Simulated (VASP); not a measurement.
# ScRu3 in VASP: a series of runs

Runs on ScRu3. Level: PBE. Tasks: single point, relaxation of the atoms.

Everything below comes from runs of VASP 6.6.1. Logs are shortened: lines on timing, memory, paths and dates and some standing lists are left out, and cuts for length are marked.

### 1 The cell of the first run

It takes space group P4/mmm (No. 123, tetragonal). Conventional cell: a = 4.096 Å, b = 4.096 Å, c = 3.938 Å, α = 90.00°, β = 90.00°, γ = 90.00°. Ru (site symmetry 4/mmm) has 8 Ru at 2.84 Å and 4 Sc at 2.90 Å within 3.7 Å. Within 3.7 Å of Ru (site symmetry mmm) lie 8 Ru at 2.84 to 2.90 Å and 4 Sc at 2.84 Å. Sc (site symmetry 4/mmm) has 12 Ru at 2.84 to 2.90 Å within 3.7 Å.

### 2 Single point, PBE

Contents of INCAR:

```
PREC = Accurate ; ENCUT = 520
EDIFF = 1E-7 ; ISMEAR = -1
SIGMA = 0.05 ; LREAL = F
LASPH = T ; NELM = 60
ALGO = Normal ; ISIF = 2
LWAVE = F ; LCHARG = T
GGA = PE ; LELF = T
LVHAR = T ; NBANDS = 34
```

Contents of KPOINTS:

```
regular mesh
0
Gamma
  6 6 6
```

Contents of POSCAR:

```
ScRu3
1.0
    4.0959744800      0.0000000000      0.0000000000
    0.0000000000      4.0959744800      0.0000000000
    0.0000000000      0.0000000000      3.9384370000
Ru Sc
3 1
Direct
    0.5000000000      0.5000000000      0.0000000000
    0.5000000000      0.0000000000      0.5000000000
    0.0000000000      0.5000000000      0.5000000000
    0.0000000000      0.0000000000      0.0000000000
```

Potentials or basis: VASP PAW PBE potentials, release 64 (Ru_pv, Sc_sv).

Command:

```console
$ cat potpaw_PBE.64/Ru_pv/POTCAR potpaw_PBE.64/Sc_sv/POTCAR > POTCAR
$ mpirun -np 1 vasp_std > vasp.out
```

OUTCAR:

```text
PREC = Accurate
   ENCUT = 520
   EDIFF = 1E-7
   ISMEAR = -1
   LREAL = F
   LASPH = T
   NELM = 60
   ISIF = 2
   GGA = PE

 ion  position               nearest neighbor table
   1  0.500  0.500  0.000-   2 2.84   3 2.84   2 2.84   3 2.84   2 2.84   2 2.84   3 2.84   3 2.84
                             4 2.90   4 2.90   4 2.90   4 2.90
   2  0.500  0.000  0.500-   1 2.84   4 2.84   1 2.84   4 2.84   1 2.84   1 2.84   4 2.84   4 2.84
                             3 2.90   3 2.90   3 2.90   3 2.90
   3  0.000  0.500  0.500-   1 2.84   4 2.84   1 2.84   4 2.84   4 2.84   4 2.84   1 2.84   1 2.84
                             2 2.90   2 2.90   2 2.90   2 2.90
   4  0.000  0.000  0.000-   2 2.84   3 2.84   2 2.84   3 2.84   3 2.84   3 2.84   2 2.84   2 2.84
                             1 2.90   1 2.90   1 2.90   1 2.90

  LATTYP: Found a simple tetragonal cell.
 ALAT       =     4.0959744800
 C/A-ratio  =     0.9615384615

  Lattice vectors:

 A1 = (   4.0959744800,   0.0000000000,   0.0000000000)
 A2 = (   0.0000000000,   4.0959744800,   0.0000000000)
 A3 = (   0.0000000000,   0.0000000000,   3.9384370000)

Analysis of symmetry for initial positions (statically):
=====================================================================
 Subroutine PRICEL returns:
 Original cell was already a primitive cell.

 Routine SETGRP: Setting up the symmetry group for a
 simple tetragonal supercell.

 Subroutine GETGRP returns: Found 16 space group operations
 (whereof 16 operations were pure point group operations)
 out of a pool of 16 trial point group operations.

The static configuration has the point symmetry D_4h.

Analysis of symmetry for dynamics (positions and initial velocities):
=====================================================================
 Subroutine PRICEL returns:
 Original cell was already a primitive cell.

 Routine SETGRP: Setting up the symmetry group for a
 simple tetragonal supercell.

 Subroutine GETGRP returns: Found 16 space group operations
 (whereof 16 operations were pure point group operations)
 out of a pool of 16 trial point group operations.

The dynamic configuration has the point symmetry D_4h.

 Subroutine INISYM returns: Found 16 space group operations
 (whereof 16 operations are pure point group operations),
 and found     1 'primitive' translations

----------------------------------------------------------------------------------------

[... 95 lines left out ...]
   NELM   =     60;   NELMIN=  2; NELMDL= -5     # of ELM steps
   EDIFF  = 0.1E-06   stopping-criterion for ELM
   LREAL  =      F    real-space projection
   EDIFFG = 0.1E-05   stopping-criterion for IOM
   NSW    =      0    number of steps for IOM
   IBRION =     -1    ionic relax: 0-MD 1-quasi-New 2-CG
   NFREE  =      0    steps in history (QN), initial steepest desc. (CG)
   ISIF   =      2    stress and relaxation
   ISYM   =      2    0-nonsym 1-usesym 2-fastsym
   POTIM  = 0.5000    time-step for ionic-motion
   TEBEG  =    0.0;   TEEND  =   0.0 temperature during run
   PSTRESS=    0.0 pullay stress
   NELECT =      53.0000    total number of electrons
   NUPDOWN=      -1.0000    fix difference up-down
   EMIN   =  10.00;   EMAX   =-10.00  energy-range for DOS
   EFERMI =   0.00;   METHOD = LEGACY
   ISMEAR =    -1;   SIGMA  =   0.05  broadening in eV -4-tet -1-fermi 0-gaus
   EFERMI_NEDOS =   21; number of points for ismear=-14 and -15
   IALGO  =     38    algorithm
   IMIX   =      4    mixing-type and parameters
     AMIX     =   0.40;   BMIX     =  1.00
     AMIX_MAG =   1.60;   BMIX_MAG =  1.00
  volume/ion in A,a.u.               =      16.52       111.47
  Fermi-wavevector in a.u.,A,eV,Ry     =   1.521087  2.874437 31.479868  2.313705
  Thomas-Fermi vector in A             =   2.629849
   LORBIT       =      0    0 simple, 1 ext, 2 COOP (PROOUT), +10 PAW based schemes
   GGA     = PE    functional components
   LHFCALC =     F    Hartree Fock is set to
   AEXX    =    0.0000 exact exchange contribution
   IVDW    =     0    specifies the selected vdW correction
   LEPSILON=     F    determine dielectric tensor
   LRPA    =     F    only Hartree local field effects (RPA)
 non-spin polarized calculation
  energy-cutoff  :      520.00
  volume of cell :       66.08
 maximum number of plane-waves:      1799
   NGX = 15   NGY = 15   NGZ = 15

 number of electron      53.0000010 magnetization

 Free energy of the ion-electron system (eV)
  ---------------------------------------------------
  ext. energy  EPLUGINS =         0.00000000
  ---------------------------------------------------
  free energy    TOTEN  =       -33.77338567 eV

  energy without entropy =      -33.72174327  energy(sigma->0) =      -33.74756447

 E-fermi :   8.5292     XC(G=0): -12.5691

 val. band max:        8.5283850910   @ k =   0.1667   0.1667   0.0000
 cond. band min:       8.5365638569   @ k =   0.0000   0.0000   0.5000
 fundamental gap:      0.0081787660
 Fermi energy:         8.5292218852

 k-point     1 :       0.0000    0.0000    0.0000
  band No.  band energies     occupation
      1     -39.9385      2.00000
      2     -33.8482      2.00000
      3     -33.8363      2.00000
      4     -33.8363      2.00000
      5     -33.5450      2.00000
      6     -33.5450      2.00000
[... 877 lines left out ...]
     33      11.9220      0.00000
     34      11.9282      0.00000

 [... further k-points ...]

------------------------ aborting loop because EDIFF is reached ----------------------------------------

  FORCE on cell =-STRESS in cart. coord.  units (eV):
  Direction    XX          YY          ZZ          XY          YZ          ZX
  --------------------------------------------------------------------------------------
  -------------------------------------------------------------------------------------
  Total       -6.4114770     -6.4114770     -5.1767594      0.0000000      0.0000000      0.0000000
  in kB     -155.4641596   -155.4641596   -125.5249839      0.0000000      0.0000000      0.0000000
  external PRESSURE =    -145.4844344 kB  Pullay stress =       0.0000000 kB

 VOLUME and BASIS-vectors are now :
 -----------------------------------------------------------------------------
  energy-cutoff  :      520.00
  volume of cell :       66.08
      direct lattice vectors                 reciprocal lattice vectors
     4.095974480  0.000000000  0.000000000     0.244142146  0.000000000  0.000000000
     0.000000000  4.095974480  0.000000000     0.000000000  0.244142146  0.000000000
     0.000000000  0.000000000  3.938437000     0.000000000  0.000000000  0.253907832

 POSITION                                       TOTAL-FORCE (eV/Angst)
 -----------------------------------------------------------------------------------
      2.04799      2.04799      0.00000         0.000000      0.000000      0.000000
      2.04799      0.00000      1.96922         0.000000      0.000000      0.000000
      0.00000      2.04799      1.96922         0.000000      0.000000      0.000000
      0.00000      0.00000      0.00000         0.000000      0.000000      0.000000
 -----------------------------------------------------------------------------------
    total drift:                                0.000000      0.000000     -0.000000

  FREE ENERGIE OF THE ION-ELECTRON SYSTEM (eV)
  ---------------------------------------------------
  free  energy   TOTEN  =       -33.7733856718 eV

  energy  without entropy=      -33.7217432697  energy(sigma->0) =      -33.74756447
```

stdout:

```text
POSCAR found type information on POSCAR RuSc
 POSCAR found :  2 types and       4 ions
 scaLAPACK will be used
 LDA part: xc-table for (Slater+PW92), standard interpolation
 POSCAR, INCAR and KPOINTS ok, starting setup
 FFT: planning ... GRIDC
 FFT: planning ... GRID_SOFT
 FFT: planning ... GRID
 WAVECAR not read
 entering main loop
```

It took 2.4 min on 1 thread of Intel Xeon Platinum 8375C at 2.90GHz (Ice Lake), shared host; peak memory 0.21 GiB.

Results:

| Property | Result |
| --- | --- |
| Free energy | -33.7734 eV |
| Pressure | -14.5 GPa |
| Band gap on the k mesh | zero (an odd number of electrons rules out a gap without spin polarisation) |

Stress tensor (GPa, compression positive):
```
-15.55   0.00   0.00
  0.00 -15.55   0.00
  0.00   0.00 -12.55
```

Caveat: the cell stands under tension.

### 3 Relaxation of the atoms, PBE

This run uses another cell than the first one, of 15.27 Å³/atom.

Contents of INCAR:

```
ALGO = Normal
EDIFF = 1E-6
EDIFFG = -0.01
ENCUT = 520
GGA = PE
IBRION = 2
ISIF = 2
ISMEAR = -1
LASPH = True
LCHARG = False
LREAL = False
LWAVE = False
NELM = 80
NSW = 60
PREC = Accurate
SIGMA = 0.05
```

Contents of KPOINTS:

```
k-points
0
Gamma
  6 6 6
```

Edit POSCAR of step 2 so:

```diff
@@ -2,4 +2,4 @@
 1.0
-    4.0959744800      0.0000000000      0.0000000000
-    0.0000000000      4.0959744800      0.0000000000
+    3.9384370000      0.0000000000      0.0000000000
+    0.0000000000      3.9384370000      0.0000000000
     0.0000000000      0.0000000000      3.9384370000
```

Potentials or basis: VASP PAW PBE potentials, release 64 (Ru_pv, Sc_sv).

Command:

```console
$ cat potpaw_PBE.64/Ru_pv/POTCAR potpaw_PBE.64/Sc_sv/POTCAR > POTCAR
$ mpirun -np 1 vasp_std > vasp.out
```

It took 64 s on 1 thread of Intel Xeon Platinum 8375C at 2.90GHz (Ice Lake), shared host; peak memory 0.18 GiB.

Results (log left out):

* Free energy: -34.0595 eV
* Pressure after relaxing: -1.9 GPa
* Band gap on the k mesh: zero (an odd number of electrons rules out a gap without spin polarisation)

Final structure:
```xyz
4
Lattice="3.9384 0.0000 0.0000 0.0000 3.9384 0.0000 0.0000 0.0000 3.9384" Properties=species:S:1:pos:R:3 pbc="T T T"
Ru    1.9692    1.9692    0.0000
Ru    1.9692    0.0000    1.9692
Ru    0.0000    1.9692    1.9692
Sc    0.0000    0.0000    0.0000
```

Levels at points of the mesh, in eV from the Fermi level:
```tsv
k point	band 24	band 25	band 26	band 27	band 28	band 29	band 30	band 31
(0.00, 0.00, 0.00)	0.69	0.69	1.81	2.26	2.26	2.26	3.93	3.93
(0.50, 0.00, 0.00)	-0.82	-0.56	-0.18	-0.18	-0.06	0.95	2.26	2.69
(0.50, 0.50, 0.00)	-1.46	-0.71	-0.70	-0.70	-0.09	0.14	0.21	3.21
(0.50, 0.50, 0.50)	-0.48	-0.48	1.09	1.63	1.63	1.63	1.84	1.84
```

Caveat: the relaxation stopped at its first step, so nothing moved.

The gap in the log of VASP goes by the Fermi energy; the results here count the filled bands.